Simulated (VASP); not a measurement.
# W (Fm-3m) in VASP: single point with LDA

Aim: the single point of W with LDA.

Everything below comes from runs of VASP 6.6.1. Logs are shortened: lines on timing, memory, paths and dates and some standing lists are left out, and cuts for length are marked.

## Step 1: The cell of the first run

Symmetry: Fm-3m, No. 225, cubic system. Conventional cell: a = 3.973 Å, b = 3.973 Å, c = 3.973 Å, α = 90.00°, β = 90.00°, γ = 90.00°. Within 3.7 Å of W (site symmetry m-3m) lie 12 W at 2.81 Å.

This isn't the form of W at room conditions, which is bcc.

## Step 2: Single point, LDA

File INCAR:

```
SYSTEM = W
ALGO = Normal
EDIFF = 1E-6
ENCUT = 500
GGA_COMPAT = .FALSE.
ISIF = 2
ISMEAR = 0
LASPH = .TRUE.
LCHARG = .FALSE.
LREAL = .FALSE.
LWAVE = .FALSE.
NBANDS = 13
NELM = 120
PREC = Accurate
SIGMA = 0.1
```

File KPOINTS:

```
k-points
0
G
  8 8 8
  0 0 0
```

File POSCAR:

```
W
1.0
    0.0000000000      1.9862702909      1.9862702909
    1.9862702909      0.0000000000      1.9862702909
    1.9862702909      1.9862702909      0.0000000000
W
1
Direct
    0.0000000000      0.0000000000      0.0000000000
```

Potentials or basis: VASP PAW LDA potentials, release 64 (W_sv).

Run with:

```bash
cat potpaw_LDA.64/W_sv/POTCAR > POTCAR
mpirun -np 1 vasp_std > vasp.out
```

OUTCAR:

```text
SYSTEM = W
   EDIFF = 1E-6
   ENCUT = 500
   ISIF = 2
   ISMEAR = 0
   LASPH = .TRUE.
   LREAL = .FALSE.
   NELM = 120
   PREC = Accurate

 ion  position               nearest neighbor table
   1  0.000  0.000  0.000-

  LATTYP: Found a face centered cubic cell.
 ALAT       =     3.9725405818

  Lattice vectors:

 A1 = (   0.0000000000,   1.9862702909,   1.9862702909)
 A2 = (   1.9862702909,   0.0000000000,   1.9862702909)
 A3 = (   1.9862702909,   1.9862702909,   0.0000000000)

Analysis of symmetry for initial positions (statically):
=====================================================================
 Subroutine PRICEL returns:
 Original cell was already a primitive cell.

 Routine SETGRP: Setting up the symmetry group for a
 face centered cubic supercell.

 Subroutine GETGRP returns: Found 48 space group operations
 (whereof 48 operations were pure point group operations)
 out of a pool of 48 trial point group operations.

The static configuration has the point symmetry O_h .

Analysis of symmetry for dynamics (positions and initial velocities):
=====================================================================
 Subroutine PRICEL returns:
 Original cell was already a primitive cell.

 Routine SETGRP: Setting up the symmetry group for a
 face centered cubic supercell.

 Subroutine GETGRP returns: Found 48 space group operations
 (whereof 48 operations were pure point group operations)
 out of a pool of 48 trial point group operations.

The dynamic configuration has the point symmetry O_h .

 Subroutine INISYM returns: Found 48 space group operations
 (whereof 48 operations are pure point group operations),
 and found     1 'primitive' translations

----------------------------------------------------------------------------------------

                                     Primitive cell

  volume of cell :      15.6727

  direct lattice vectors                    reciprocal lattice vectors
     0.000000000  1.986270291  1.986270291    -0.251728077  0.251728077  0.251728077
     1.986270291  0.000000000  1.986270291     0.251728077 -0.251728077  0.251728077
     1.986270291  1.986270291  0.000000000     0.251728077  0.251728077 -0.251728077

  length of vectors
     2.809010384  2.809010384  2.809010384     0.436005818  0.436005818  0.436005818

  position of ions in fractional coordinates (direct lattice)
     0.000000000  0.000000000  0.000000000

  ion indices of the primitive-cell ions
   primitive index   ion index
                 1           1

----------------------------------------------------------------------------------------

 KPOINTS: k-points

Automatic generation of k-mesh.
 Grid dimensions read from file:
 generate k-points for:    8    8    8

 Generating k-lattice:

  Cartesian coordinates                     Fractional coordinates (reciprocal lattice)
    -0.031466010  0.031466010  0.031466010     0.125000000  0.000000000  0.000000000
     0.031466010 -0.031466010  0.031466010     0.000000000  0.125000000  0.000000000
     0.031466010  0.031466010 -0.031466010     0.000000000  0.000000000  0.125000000

  Length of vectors
     0.054500727  0.054500727  0.054500727

  Shift w.r.t. Gamma in fractional coordinates (k-lattice)
     0.000000000  0.000000000  0.000000000

 Subroutine IBZKPT returns following result:
 ===========================================

 Found     29 irreducible k-points:

 Following reciprocal coordinates:
            Coordinates               Weight
  0.000000  0.000000  0.000000      1.000000
  0.125000  0.000000  0.000000      8.000000
  0.250000  0.000000  0.000000      8.000000
  0.375000  0.000000  0.000000      8.000000
  0.500000  0.000000  0.000000      4.000000
  0.125000  0.125000  0.000000      6.000000
[... 16 lines left out ...]
  0.500000  0.250000  0.125000     48.000000
 -0.375000  0.250000  0.125000     24.000000
 [... further k-points ...]
   k-points           NKPTS =     29   k-points in BZ     NKDIM =     29   number of bands    NBANDS=     13
   number of dos      NEDOS =    301   number of ions     NIONS =      1
   total plane-waves  NPLWV =   8000
   dimension x,y,z NGX =    20 NGY =   20 NGZ =   20
   dimension x,y,z NGXF=    40 NGYF=   40 NGZF=   40
   ions per type =               1
   NGX,Y,Z   is equivalent  to a cutoff of  11.84, 11.84, 11.84 a.u.
   NGXF,Y,Z  is equivalent  to a cutoff of  23.67, 23.67, 23.67 a.u.
 SYSTEM =  W
   PREC   = accura    normal or accurate (medium, high low for compatibility)
   ISTART =      0    job   : 0-new  1-cont  2-samecut
   ICHARG =      2    charge: 1-file 2-atom 10-const
   ISPIN  =      1    spin polarized calculation?
   LNONCOLLINEAR =      F non collinear calculations
   LSORBIT =      F    spin-orbit coupling
   LASPH  =      T    aspherical Exc in radial PAW
   ENCUT  =  500.0 eV  36.75 Ry    6.06 a.u.   5.12  5.12  5.12*2*pi/ulx,y,z
   NELM   =    120;   NELMIN=  2; NELMDL= -5     # of ELM steps
   EDIFF  = 0.1E-05   stopping-criterion for ELM
   LREAL  =      F    real-space projection
   EDIFFG = 0.1E-04   stopping-criterion for IOM
   NSW    =      0    number of steps for IOM
   IBRION =     -1    ionic relax: 0-MD 1-quasi-New 2-CG
   NFREE  =      0    steps in history (QN), initial steepest desc. (CG)
   ISIF   =      2    stress and relaxation
   ISYM   =      2    0-nonsym 1-usesym 2-fastsym
   POTIM  = 0.5000    time-step for ionic-motion
   TEBEG  =    0.0;   TEEND  =   0.0 temperature during run
   PSTRESS=    0.0 pullay stress
   NELECT =      14.0000    total number of electrons
   NUPDOWN=      -1.0000    fix difference up-down
   EMIN   =  10.00;   EMAX   =-10.00  energy-range for DOS
   EFERMI =   0.00;   METHOD = LEGACY
   ISMEAR =     0;   SIGMA  =   0.10  broadening in eV -4-tet -1-fermi 0-gaus
   EFERMI_NEDOS =   21; number of points for ismear=-14 and -15
   IALGO  =     38    algorithm
   IMIX   =      4    mixing-type and parameters
     AMIX     =   0.40;   BMIX     =  1.00
     AMIX_MAG =   1.60;   BMIX_MAG =  1.00
  volume/ion in A,a.u.               =      15.67       105.76
  Fermi-wavevector in a.u.,A,eV,Ry     =   1.576652  2.979440 33.821789  2.485831
  Thomas-Fermi vector in A             =   2.677453
   LORBIT       =      0    0 simple, 1 ext, 2 COOP (PROOUT), +10 PAW based schemes
   GGA     = CA    functional components
   LHFCALC =     F    Hartree Fock is set to
   AEXX    =    0.0000 exact exchange contribution
   IVDW    =     0    specifies the selected vdW correction
   LEPSILON=     F    determine dielectric tensor
   LRPA    =     F    only Hartree local field effects (RPA)
 non-spin polarized calculation
 Gauss-broadening in eV      SIGMA  =   0.10
  energy-cutoff  :      500.00
  volume of cell :       15.67
 maximum number of plane-waves:       415
   NGX = 11   NGY = 11   NGZ = 11

 number of electron      13.9999996 magnetization

 Free energy of the ion-electron system (eV)
  ---------------------------------------------------
  ext. energy  EPLUGINS =         0.00000000
  ---------------------------------------------------
  free energy    TOTEN  =       -13.62115914 eV

  energy without entropy =      -13.61346224  energy(sigma->0) =      -13.61731069

 E-fermi :  10.9306     XC(G=0): -13.8835

 val. band max:       10.8518900380   @ k =   0.2500   0.1250   0.0000
 cond. band min:      10.9314901389   @ k =   0.5000   0.1250   0.0000
 fundamental gap:      0.0796001009
 Fermi energy:        10.9306359334

 k-point     1 :       0.0000    0.0000    0.0000
  band No.  band energies     occupation
      1     -62.1509      2.00000
      2     -25.9613      2.00000
      3     -25.9613      2.00000
      4     -25.9613      2.00000
      5       1.8685      2.00000
      6      10.3514      2.00000
      7      10.3514      2.00000
      8      10.3514      2.00000
      9      13.6561      0.00000
     10      13.6561      0.00000
     11      23.9238      0.00000
     12      29.3178      0.00000
     13      29.3178      0.00000

 k-point     2 :       0.1250    0.0000    0.0000
  band No.  band energies     occupation
      1     -62.1311      2.00000
      2     -26.1747      2.00000
      3     -25.9883      2.00000
      4     -25.9883      2.00000
      5       2.5712      2.00000
      6       9.8687      2.00000
      7      10.6493      1.99993
      8      10.6493      1.99993
      9      13.4107      0.00000
     10      13.4107      0.00000
     11      25.2210      0.00000
     12      27.2806      0.00000
     13      30.6455      0.00000

 k-point     3 :       0.2500    0.0000    0.0000
  band No.  band energies     occupation
      1     -62.0836      2.00000
      2     -26.6683      2.00000
      3     -26.0527      2.00000
      4     -26.0527      2.00000
      5       4.1676      2.00000
      6       9.3756      2.00000
      7      10.8075      1.91849
      8      10.8075      1.91849
      9      13.7475      0.00000
     10      13.7475      0.00000
     11      24.2822      0.00000
     12      28.3793      0.00000
     13      34.0960      0.00000
[... 305 lines left out ...]
 k-point    23 :       0.5000    0.2500    0.1250
  band No.  band energies     occupation
      1     -62.0096      2.00000
      2     -27.0322      2.00000
      3     -26.4597      2.00000
      4     -26.2158      2.00000
      5       6.6956      2.00000
      6       8.5528      2.00000
      7       9.1899      2.00000
      8      12.0395      0.00000
      9      14.7135      0.00000
     10      17.9387      0.00000
     11      23.3739      0.00000
     12      27.6187      0.00000
     13      28.4189      0.00000

 k-point    24 :      -0.3750    0.2500    0.1250
  band No.  band energies     occupation
      1     -61.9935      2.00000
      2     -27.1384      2.00000
      3     -26.5070      2.00000
      4     -26.2580      2.00000
      5       6.8417      2.00000
      6       8.2810      2.00000
      7      10.1577      2.00000
      8      11.6834      0.00000
      9      15.7712      0.00000
     10      19.3493      0.00000
     11      20.7660      0.00000
     12      27.1175      0.00000
     13      28.7895      0.00000

 [... further k-points ...]

------------------------ aborting loop because EDIFF is reached ----------------------------------------

  FORCE on cell =-STRESS in cart. coord.  units (eV):
  Direction    XX          YY          ZZ          XY          YZ          ZX
  --------------------------------------------------------------------------------------
  -------------------------------------------------------------------------------------
  Total        0.1963882      0.1963882      0.1963882      0.0000000     -0.0000000      0.0000000
  in kB       20.0761734     20.0761734     20.0761734      0.0000000     -0.0000000      0.0000000
  external PRESSURE =      20.0761734 kB  Pullay stress =       0.0000000 kB

 VOLUME and BASIS-vectors are now :
 -----------------------------------------------------------------------------
  energy-cutoff  :      500.00
  volume of cell :       15.67
      direct lattice vectors                 reciprocal lattice vectors
     0.000000000  1.986270291  1.986270291    -0.251728077  0.251728077  0.251728077
     1.986270291  0.000000000  1.986270291     0.251728077 -0.251728077  0.251728077
     1.986270291  1.986270291  0.000000000     0.251728077  0.251728077 -0.251728077

 POSITION                                       TOTAL-FORCE (eV/Angst)
 -----------------------------------------------------------------------------------
      0.00000      0.00000      0.00000         0.000000      0.000000     -0.000000
 -----------------------------------------------------------------------------------
    total drift:                                0.000000      0.000000      0.000000

  FREE ENERGIE OF THE ION-ELECTRON SYSTEM (eV)
  ---------------------------------------------------
  free  energy   TOTEN  =       -13.6211591406 eV

  energy  without entropy=      -13.6134622367  energy(sigma->0) =      -13.61731069
```

Wall time 7.9 s (1 thread of Intel Xeon 8481C, shared host); peak memory 0.12 GiB.

What came out:

| Quantity | Value |
| --- | --- |
| Free energy | -13.6212 eV |
| Pressure | 2.0 GPa |
| Band gap on the k mesh | zero (bands 7 and 8 overlap by 4.12 eV) |

Caveat: spin-orbit coupling is left out, which moves the levels of the heavy elements.

The gap in the log of VASP goes by the Fermi energy; the results here count the filled bands.